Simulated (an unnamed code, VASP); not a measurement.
**Two plane-wave programs on SiO2**

INCAR

```
ALGO = Normal
EDIFF = 1E-8
ENCUT = 520
GGA = PE
GGA_COMPAT = False
ISIF = 2
ISMEAR = -1
LASPH = True
LCHARG = False
LEFG = True
LREAL = False
LWAVE = False
NBANDS = 44
NELM = 120
PREC = Accurate
SIGMA = 0.02
```

Contents of KPOINTS:

```
k-points
0
Gamma
  5 3 5
```

The input POSCAR:

```
SiO2
1.0
    4.9307837218      0.0000000000      0.0000000000
    0.0000000000      8.1797136600      0.0000000000
   -2.3780493166      0.0000000000      4.4040313598
Si O
4 8
Direct
    0.5814621400      0.9377826000      0.3494910100
    0.7457533400      0.5636597100      0.3062191000
    0.4185378600      0.4377826000      0.6505089900
    0.2542466600      0.0636597100      0.6937809000
    0.4511798800      0.9462661600      0.5902159400
    0.6507759400      0.7506889900      0.3094447000
    0.1091054500      0.5454151500      0.5340997100
    0.6775033200      0.5112863900      0.9694384900
    0.5488201200      0.4462661600      0.4097840600
    0.3492240600      0.2506889900      0.6905553000
    0.8908945500      0.0454151500      0.4659002900
    0.3224966800      0.0112863900      0.0305615100
```

Input for the unnamed code:

```yaml
crystal:
  lattice:
    - [4.9307837218, 0.0, 0.0]
    - [0.0, 8.17971366, 0.0]
    - [-2.3780493166, 0.0, 4.4040313598]
  atoms:
    - { symbol: Si, position: [0.58146214, 0.9377826, 0.34949101] }
    - { symbol: Si, position: [0.74575334, 0.56365971, 0.3062191] }
    - { symbol: Si, position: [0.41853786, 0.4377826, 0.65050899] }
    - { symbol: Si, position: [0.25424666, 0.06365971, 0.6937809] }
    - { symbol: O, position: [0.45117988, 0.94626616, 0.59021594] }
    - { symbol: O, position: [0.65077594, 0.75068899, 0.3094447] }
    - { symbol: O, position: [0.10910545, 0.54541515, 0.53409971] }
    - { symbol: O, position: [0.67750332, 0.51128639, 0.96943849] }
    - { symbol: O, position: [0.54882012, 0.44626616, 0.40978406] }
    - { symbol: O, position: [0.34922406, 0.25068899, 0.6905553] }
    - { symbol: O, position: [0.89089455, 0.04541515, 0.46590029] }
    - { symbol: O, position: [0.32249668, 0.01128639, 0.03056151] }
kpoints:
  mp_grid: { grid: [5, 3, 5] }
scf:
  occupations: { method: fermi_dirac, width: 0.02 }
  convergence: { dr2_threshold: 1.0e-06 }
hamiltonian:
  xc: pbe
  pseudopotentials: { kind: paw }
output:
  forces: true
  stress: true
  populations: true
  efg: { quadrupole_moments_barn: { O: -0.02558 }, contact_densities: true }
basis:
  ecutwfc: "600 eV"
```

Alike in both runs: task electric field gradients; functional PBE; k mesh 5 × 3 × 5; occupations fermi-dirac, width 0.02 eV; no spin polarisation.

|  | VASP | unnamed code |
| --- | --- | --- |
| version | VASP 6.6.1 | unnamed code |
| potentials or method | VASP PAW PBE potentials, release 64 (Si, O) | plane-wave PAW, scalar-relativistic |
| plane-wave cutoff (eV) | 520 | 600 |
| valence electrons in the cell | 64 | 64 |

|  | VASP | unnamed code | unnamed code less VASP |
| --- | --- | --- | --- |
| gap on the k mesh at the Fermi level (eV) | 5.73 | 5.73 | 0.000 |
| pressure (GPa) | 4.6 | 4.5 | -0.11 |
| traceless stress, the component that is largest in VASP (GPa) | -0.05 | -0.04 | +0.009 |
| rms of the force components (eV/Å) | 0.112 | 0.114 | +0.0015 |
| size of Vzz on the site where it differs most (V/Å²) | 96.3 | 101.8 | +5.48 |

Atom by atom the forces differ by 0.008 eV/Å (rms over components). The functional is the same, so the differences come from potentials, cutoffs and numerics. The unnamed code's warnings: force scf threshold loose, stress scf threshold loose.

Time and hardware:

|  | unnamed code | VASP |
| --- | --- | --- |
| wall time | 45 s | not given |
| run on | 1 thread | 1 core |
| processor | Arm Neoverse V1 | virtual AMD Turin |
| launch command | `dft run input.yaml --threads 1 --pin off --max-ram 2560MiB --backend cpu --events-out ev --progress --plain --runs-dir out` | `mpirun -np 1 vasp_std > vasp.out` |

Each run was timed once on a shared host, so it is rough. A time includes anything else that the run computed. The unnamed code was a development build.
